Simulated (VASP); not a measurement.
Input of a VASP 6.6.1 run:

INCAR

```
SYSTEM = NiO2
  PREC = Accurate
  ENCUT = 520
  EDIFF = 1E-7
  ISMEAR = 0
  SIGMA = 0.05
  LREAL = .FALSE.
  LASPH = .TRUE.
  NELM = 80
  ALGO = Normal
  ISIF = 2
  LWAVE = .FALSE.
  LCHARG = .FALSE.
  GGA = PS
  NBANDS = 31
```

The input KPOINTS:

```
Automatic mesh
0
G
  12 12 4
  0 0 0
```

Contents of POSCAR:

```
NiO2
1.0
    2.7833395248      0.0000000000      0.0000000000
   -1.3916697624      2.4586515906      0.0000000000
    0.0000000000      0.0000000000     10.8430490062
Ni O
2 4
Direct
    0.0000000000      0.0000000000      0.0000000000
    0.0000000000      0.0000000000      0.5000000000
    0.6666666667      0.3333333333      0.0860929541
    0.6666666667      0.3333333333      0.4139070459
    0.3333333333      0.6666666667      0.9139070459
    0.3333333333      0.6666666667      0.5860929541
```

Potentials or basis: VASP PAW PBE potentials, release 64 (Ni, O).

Run with:

```console
$ cat potpaw_PBE.64/Ni/POTCAR potpaw_PBE.64/O/POTCAR > POTCAR
$ mpirun -np 1 vasp_std > vasp.out
```

Q: What does it give for the largest force?

A: 0.193 eV/Å.

Q: Predict the band gap on the k mesh.

A: 1.05 eV (least direct gap 1.32 eV).

Q: Estimate the pressure.

A: -3.1 GPa.

Forces on the atoms (eV/Å):
```
Ni   0.000  0.000  0.000
Ni   0.000  0.000  0.000
O    0.000  0.084 -0.174
O    0.000  0.084  0.174
O    0.000 -0.084  0.174
O    0.000 -0.084 -0.174
```

Caveat: the cell differs from its parent crystal (strain +0.0200 x Voigt [0, 1, 0, 0, 0, 0]); the cell stands under tension; the PAW data sets were made with another functional, which shifts forces and pressure a little; the run has no spin polarisation. A k mesh can miss the band edges.

The PBEsol single point behind this (6 atoms in its input) took 2.9 min (wall time) on one MPI rank of Intel Xeon 6975P-C (Granite Rapids). The host was shared, so the time is rough.
